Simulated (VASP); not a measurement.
# N (P6_3/mmc) in VASP: a series of runs

The runs below take N through single point, relaxation of cell and atoms, with PBE.

Everything below comes from runs of VASP 6.6.1. Logs are shortened: lines on timing, memory, paths and dates and some standing lists are left out, and cuts for length are marked.

## (1) The cell of the first run

Symmetry: P6_3/mmc, No. 194, hexagonal system. The conventional cell has a = 1.916 Å, b = 1.916 Å, c = 7.648 Å, α = 90.00°, β = 90.00°, γ = 120.00°. N (site symmetry -6m2) has 6 N at 1.92 Å within 2.5 Å.

## (2) Single point, PBE

The input, INCAR:

```
PREC = Accurate ; ENCUT = 520
EDIFF = 1E-6 ; ISMEAR = -1
SIGMA = 0.05 ; LREAL = F
LASPH = T ; NELM = 100
ALGO = Normal ; ISIF = 2
LWAVE = F ; LCHARG = T
GGA = PE ; LELF = T
LVHAR = T ; NBANDS = 12
```

The input, KPOINTS:

```
Automatic mesh
0
Gamma
  19 19 10
```

The input, POSCAR:

```
N
1.0
    1.9158952095      0.0000000000      0.0000000000
   -0.9579476047      1.6592139224      0.0000000000
    0.0000000000      0.0000000000      7.6475803133
N
2
Direct
    0.3333333333      0.6666666667      0.2500000000
    0.6666666667      0.3333333333      0.7500000000
```

Potentials or basis: VASP PAW PBE potentials, release 64 (N).

Command:

```bash
> cat potpaw_PBE.64/N/POTCAR > POTCAR
> mpirun -np 1 vasp_std > vasp.out
```

OUTCAR:

```text
PREC = Accurate
   ENCUT = 520
   EDIFF = 1E-6
   ISMEAR = -1
   LREAL = F
   LASPH = T
   NELM = 100
   ISIF = 2
   GGA = PE

 ion  position               nearest neighbor table
   1  0.333  0.667  0.250-
   2  0.667  0.333  0.750-

  LATTYP: Found a hexagonal cell.
 ALAT       =     1.9158952095
 C/A-ratio  =     3.9916485387

  Lattice vectors:

 A1 = (   1.9158952095,   0.0000000000,   0.0000000000)
 A2 = (  -0.9579476047,   1.6592139224,   0.0000000000)
 A3 = (   0.0000000000,   0.0000000000,   7.6475803133)

Analysis of symmetry for initial positions (statically):
=====================================================================
 Subroutine PRICEL returns:
 Original cell was already a primitive cell.

 Routine SETGRP: Setting up the symmetry group for a
 hexagonal supercell.

 Subroutine GETGRP returns: Found 24 space group operations
 (whereof 12 operations were pure point group operations)
 out of a pool of 24 trial point group operations.

The static configuration has the point symmetry D_3d.
 The point group associated with its full space group is D_6h.

Analysis of symmetry for dynamics (positions and initial velocities):
=====================================================================
 Subroutine PRICEL returns:
 Original cell was already a primitive cell.

 Routine SETGRP: Setting up the symmetry group for a
 hexagonal supercell.

 Subroutine GETGRP returns: Found 24 space group operations
 (whereof 12 operations were pure point group operations)
 out of a pool of 24 trial point group operations.

The dynamic configuration has the point symmetry D_3d.
 The point group associated with its full space group is D_6h.

 Subroutine INISYM returns: Found 24 space group operations
 (whereof 12 operations are pure point group operations),
 and found     1 'primitive' translations

----------------------------------------------------------------------------------------

                                     Primitive cell

  volume of cell :      24.3107

  direct lattice vectors                    reciprocal lattice vectors
     1.915895209  0.000000000  0.000000000     0.521949215  0.301347520  0.000000000
    -0.957947605  1.659213922  0.000000000     0.000000000  0.602695039  0.000000000
     0.000000000  0.000000000  7.647580313     0.000000000  0.000000000  0.130760314

  length of vectors
     1.915895209  1.915895209  7.647580313     0.602695039  0.602695039  0.130760314

  position of ions in fractional coordinates (direct lattice)
     0.333333333  0.666666667  0.250000000
     0.666666667  0.333333333  0.750000000

  ion indices of the primitive-cell ions
   primitive index   ion index
                 1           1
                 2           2

----------------------------------------------------------------------------------------

 KPOINTS: Automatic mesh

Automatic generation of k-mesh.
 Grid dimensions read from file:
 generate k-points for:   19   19   10

 Generating k-lattice:

  Cartesian coordinates                     Fractional coordinates (reciprocal lattice)
     0.027471011  0.015860396  0.000000000     0.052631579 -0.000000000  0.000000000
     0.000000000  0.031720792  0.000000000     0.000000000  0.052631579  0.000000000
     0.000000000  0.000000000  0.013076031     0.000000000  0.000000000  0.100000000

  Length of vectors
     0.031720792  0.031720792  0.013076031

  Shift w.r.t. Gamma in fractional coordinates (k-lattice)
     0.000000000  0.000000000  0.000000000

 Subroutine IBZKPT returns following result:
 ===========================================

 Found    240 irreducible k-points:

 Following reciprocal coordinates:
            Coordinates               Weight
  0.000000  0.000000  0.000000      1.000000
  0.052632 -0.000000  0.000000      6.000000
  0.105263 -0.000000  0.000000      6.000000
  0.157895 -0.000000  0.000000      6.000000
  0.210526 -0.000000  0.000000      6.000000
  0.263158  0.000000  0.000000      6.000000
[... 16 lines left out ...]
  0.263158  0.105263  0.000000     12.000000
  0.315789  0.105263  0.000000     12.000000
 [... further k-points ...]
   k-points           NKPTS =    240   k-points in BZ     NKDIM =    240   number of bands    NBANDS=     12
   number of dos      NEDOS =    301   number of ions     NIONS =      2
   total plane-waves  NPLWV =  11760
   dimension x,y,z NGX =    14 NGY =   14 NGZ =   60
   dimension x,y,z NGXF=    28 NGYF=   28 NGZF=  120
   ions per type =               2
   NGX,Y,Z   is equivalent  to a cutoff of  12.15, 12.15, 13.04 a.u.
   NGXF,Y,Z  is equivalent  to a cutoff of  24.30, 24.30, 26.09 a.u.
 SYSTEM =  unknown system
   PREC   = accura    normal or accurate (medium, high low for compatibility)
   ISTART =      0    job   : 0-new  1-cont  2-samecut
   ICHARG =      2    charge: 1-file 2-atom 10-const
   ISPIN  =      1    spin polarized calculation?
   LNONCOLLINEAR =      F non collinear calculations
   LSORBIT =      F    spin-orbit coupling
   LASPH  =      T    aspherical Exc in radial PAW
   ENCUT  =  520.0 eV  38.22 Ry    6.18 a.u.   3.56  3.56 14.22*2*pi/ulx,y,z
   NELM   =    100;   NELMIN=  2; NELMDL= -5     # of ELM steps
   EDIFF  = 0.1E-05   stopping-criterion for ELM
   LREAL  =      F    real-space projection
   EDIFFG = 0.1E-04   stopping-criterion for IOM
   NSW    =      0    number of steps for IOM
   IBRION =     -1    ionic relax: 0-MD 1-quasi-New 2-CG
   NFREE  =      0    steps in history (QN), initial steepest desc. (CG)
   ISIF   =      2    stress and relaxation
   ISYM   =      2    0-nonsym 1-usesym 2-fastsym
   POTIM  = 0.5000    time-step for ionic-motion
   TEBEG  =    0.0;   TEEND  =   0.0 temperature during run
   PSTRESS=    0.0 pullay stress
   NELECT =      10.0000    total number of electrons
   NUPDOWN=      -1.0000    fix difference up-down
   EMIN   =  10.00;   EMAX   =-10.00  energy-range for DOS
   EFERMI =   0.00;   METHOD = LEGACY
   ISMEAR =    -1;   SIGMA  =   0.05  broadening in eV -4-tet -1-fermi 0-gaus
   EFERMI_NEDOS =   21; number of points for ismear=-14 and -15
   IALGO  =     38    algorithm
   IMIX   =      4    mixing-type and parameters
     AMIX     =   0.40;   BMIX     =  1.00
     AMIX_MAG =   1.60;   BMIX_MAG =  1.00
  volume/ion in A,a.u.               =      12.16        82.03
  Fermi-wavevector in a.u.,A,eV,Ry     =   1.217518  2.300776 20.168602  1.482350
  Thomas-Fermi vector in A             =   2.352836
   LORBIT       =      0    0 simple, 1 ext, 2 COOP (PROOUT), +10 PAW based schemes
   GGA     = PE    functional components
   LHFCALC =     F    Hartree Fock is set to
   AEXX    =    0.0000 exact exchange contribution
   IVDW    =     0    specifies the selected vdW correction
   LEPSILON=     F    determine dielectric tensor
   LRPA    =     F    only Hartree local field effects (RPA)
 non-spin polarized calculation
  energy-cutoff  :      520.00
  volume of cell :       24.31
 maximum number of plane-waves:       688
   NGX =  7   NGY =  7   NGZ = 29

 number of electron      10.0000001 magnetization

 Free energy of the ion-electron system (eV)
  ---------------------------------------------------
  ext. energy  EPLUGINS =         0.00000000
  ---------------------------------------------------
  free energy    TOTEN  =        -8.44226700 eV

  energy without entropy =       -8.42960925  energy(sigma->0) =       -8.43593812

 E-fermi :   0.7426     XC(G=0):  -9.1297

 val. band max:        0.7383424463   @ k =   0.3684   0.1053   0.1000
 cond. band min:       0.7548086651   @ k =   0.3684   0.1053   0.2000
 fundamental gap:      0.0164662188
 Fermi energy:         0.7426146586

 k-point     1 :       0.0000    0.0000    0.0000
  band No.  band energies     occupation
      1     -19.0929      2.00000
      2     -19.0345      2.00000
      3      -5.1725      2.00000
      4      -4.4061      2.00000
      5       6.5743      0.00000
      6       7.9424      0.00000
      7       7.9424      0.00000
      8       7.9434      0.00000
      9       7.9434      0.00000
     10      10.2119      0.00000
     11      16.4362      0.00000
     12      21.7841      0.00000

 k-point     2 :       0.0526   -0.0000    0.0000
  band No.  band energies     occupation
      1     -18.9743      2.00000
      2     -18.9160      2.00000
      3      -5.0557      2.00000
      4      -4.2960      2.00000
      5       6.7134      0.00000
      6       7.6231      0.00000
      7       7.6324      0.00000
      8       7.8325      0.00000
      9       7.8335      0.00000
     10      10.3230      0.00000
     11      16.5771      0.00000
     12      21.8044      0.00000

 k-point     3 :       0.1053   -0.0000    0.0000
  band No.  band energies     occupation
      1     -18.6192      2.00000
      2     -18.5617      2.00000
      3      -4.7086      2.00000
      4      -3.9693      2.00000
      5       6.6616      0.00000
      6       6.6995      0.00000
      7       7.2013      0.00000
      8       7.5220      0.00000
      9       7.5231      0.00000
     10      10.6519      0.00000
     11      16.9965      0.00000
     12      21.8466      0.00000

 k-point     4 :       0.1579   -0.0000    0.0000
  band No.  band energies     occupation
      1     -18.0292      2.00000
      2     -17.9735      2.00000
      3      -4.1417      2.00000
      4      -3.4378      2.00000
      5       5.2582      0.00000
      6       5.2651      0.00000
      7       7.0645      0.00000
      8       7.0662      0.00000
      9       7.9007      0.00000
     10      11.1847      0.00000
     11      17.6873      0.00000
     12      21.8540      0.00000

 k-point     5 :       0.2105   -0.0000    0.0000
  band No.  band energies     occupation
      1     -17.2084      2.00000
      2     -17.1547      2.00000
      3      -3.3754      2.00000
      4      -2.7233      2.00000
      5       3.4390      0.00000
      6       3.4453      0.00000
      7       6.5283      0.00000
      8       6.5305      0.00000
      9       8.9134      0.00000
     10      11.8936      0.00000
     11      18.6438      0.00000
     12      21.7199      0.00000
[... 228 lines left out ...]
      1     -16.8585      2.00000
      2     -16.8059      2.00000
      3      -3.0564      2.00000
      4      -2.4268      2.00000
      5       3.2025      0.00000
      6       3.2062      0.00000
      7       5.6733      0.00000
      8       5.6761      0.00000
      9       9.3488      0.00000
     10      12.1890      0.00000
     11      19.0516      0.00000
     12      21.6791      0.00000

 k-point    22 :       0.2105    0.1053    0.0000
  band No.  band energies     occupation
      1     -15.8168      2.00000
      2     -15.7669      2.00000
      3      -2.1459      2.00000
      4      -1.5872      2.00000
      5       1.3456      0.00001
      6       1.3545      0.00001
      7       4.8892      0.00000
      8       4.8936      0.00000
      9      10.6515      0.00000
     10      13.0074      0.00000
     11      20.2631      0.00000
     12      21.2820      0.00000

 k-point    23 :       0.2632    0.1053    0.0000
  band No.  band energies     occupation
      1     -14.5617      2.00000
      2     -14.5151      2.00000
      3      -1.1376      2.00000
      4      -0.7287      2.00000
      5      -0.7147      2.00000
      6      -0.6697      2.00000
      7       4.2145      0.00000
      8       4.2202      0.00000
      9      12.2409      0.00000
     10      13.8759      0.00000
     11      20.5453      0.00000
     12      21.7240      0.00000

 k-point    24 :       0.3158    0.1053    0.0000
  band No.  band energies     occupation
      1     -13.1118      2.00000
      2     -13.0693      2.00000
      3      -2.8914      2.00000
      4      -2.8725      2.00000
      5      -0.1290      2.00000
      6       0.2289      1.99993
      7       3.6869      0.00000
      8       3.6934      0.00000
      9      14.1134      0.00000
     10      14.6897      0.00000
     11      19.4824      0.00000
     12      23.4133      0.00000

 [... further k-points ...]
[... 5 lines left out ...]
  --------------------------------------------------------------------------------------
  -------------------------------------------------------------------------------------
  Total        0.0154809      0.0154809     -0.0219407      0.0000000      0.0000000     -0.0000000
  in kB        1.0202561      1.0202561     -1.4459801      0.0000000      0.0000000     -0.0000000
  external PRESSURE =       0.1981773 kB  Pullay stress =       0.0000000 kB

 VOLUME and BASIS-vectors are now :
 -----------------------------------------------------------------------------
  energy-cutoff  :      520.00
  volume of cell :       24.31
      direct lattice vectors                 reciprocal lattice vectors
     1.915895209  0.000000000  0.000000000     0.521949215  0.301347520  0.000000000
    -0.957947605  1.659213922  0.000000000     0.000000000  0.602695039  0.000000000
     0.000000000  0.000000000  7.647580313     0.000000000  0.000000000  0.130760314

 POSITION                                       TOTAL-FORCE (eV/Angst)
 -----------------------------------------------------------------------------------
     -0.00000      1.10614      1.91190        -0.000000      0.000000      0.000000
      0.95795      0.55307      5.73569         0.000000     -0.000000      0.000000
 -----------------------------------------------------------------------------------
    total drift:                               -0.000000      0.000000      0.000000

  FREE ENERGIE OF THE ION-ELECTRON SYSTEM (eV)
  ---------------------------------------------------
  free  energy   TOTEN  =        -8.4422669951 eV

  energy  without entropy=       -8.4296092511  energy(sigma->0) =       -8.43593812
```

Wall time 20 s (1 thread of Intel Xeon 6975P-C (Granite Rapids), shared host); peak memory 0.16 GiB.

Results:

- Free energy: -8.4423 eV
- Pressure: 0.0 GPa
- Band gap on the k mesh: zero (bands 5 and 6 overlap by 11.23 eV)

Caveat: this functional lacks dispersion, which binds layers or chains, so the pressure and a relaxed spacing across them are unreliable.

## (3) Relaxation of cell and atoms, PBE

This run uses another cell than the first one, of 11.12 Å³/atom.

The input, INCAR:

```
  PREC = Accurate
  ENCUT = 600
  EDIFF = 1E-6
  ISMEAR = -1
  SIGMA = 0.05
  LREAL = False
  LASPH = True
  NELM = 60
  ALGO = Normal
  ISIF = 3
  LWAVE = False
  LCHARG = False
  GGA = PE
  IBRION = 2
  NSW = 100
  EDIFFG = -0.005
```

KPOINTS is that of step 2.

The input, POSCAR:

```
N
1.0
    2.5123336524      0.0000000000      0.0000000000
   -1.2561668262      2.1757447658      0.0000000000
    0.0000000000      0.0000000000      4.0699805169
N
2
Direct
    0.3333333333      0.6666666667      0.2500000000
    0.6666666667      0.3333333333      0.7500000000
```

Potentials or basis: VASP PAW PBE potentials, release 64 (N).

Command:

```bash
> cat potpaw_PBE.64/N/POTCAR > POTCAR
> mpirun -np 1 vasp_std > vasp.out
```

It took 4.4 min on 1 thread of Intel Xeon 6975P-C (Granite Rapids), shared host; peak memory 0.19 GiB.

Results (log left out):

| Quantity | Value |
| --- | --- |
| Free energy | -8.2783 eV |
| Relaxed volume | 8.73 Å³/atom |
| Relaxed cell | a = 1.920 Å, b = 1.920 Å, c = 5.469 Å, α = 90.00°, β = 90.00°, γ = 120.00° |
| Space group after relaxing (to 0.1 Å) | P6_3/mmc (No. 194) |
| Pressure after relaxing | 0.0 GPa |
| Band gap on the k mesh | zero (bands 5 and 6 overlap by 11.19 eV) |

Stress tensor (GPa, compression positive):
```
-0.03  0.00  0.00
 0.00 -0.03  0.00
 0.00  0.00  0.07
```

Final structure:
```xyz
2
Lattice="1.9196 0.0000 0.0000 -0.9598 1.6624 0.0000 0.0000 0.0000 5.4693" Properties=species:S:1:pos:R:3 pbc="T T T"
N     0.0000    1.1083    1.3673
N     0.9598    0.5541    4.1020
```

Levels at points of the mesh, in eV from the Fermi level:
| k point | band 2 | band 3 | band 4 | band 5 | band 6 | band 7 | band 8 | band 9 |
| --- | --- | --- | --- | --- | --- | --- | --- | --- |
| (0.00, 0.00, 0.00) | -19.37 | -7.28 | -3.26 | 7.12 | 7.12 | 7.15 | 7.15 | 9.31 |
| (0.00, 0.00, 0.50) | -19.82 | -5.51 | -5.51 | 7.14 | 7.14 | 7.14 | 7.14 | 13.06 |

Caveat: the volume moved by over 15 % at a fixed basis, so the end points are rough.
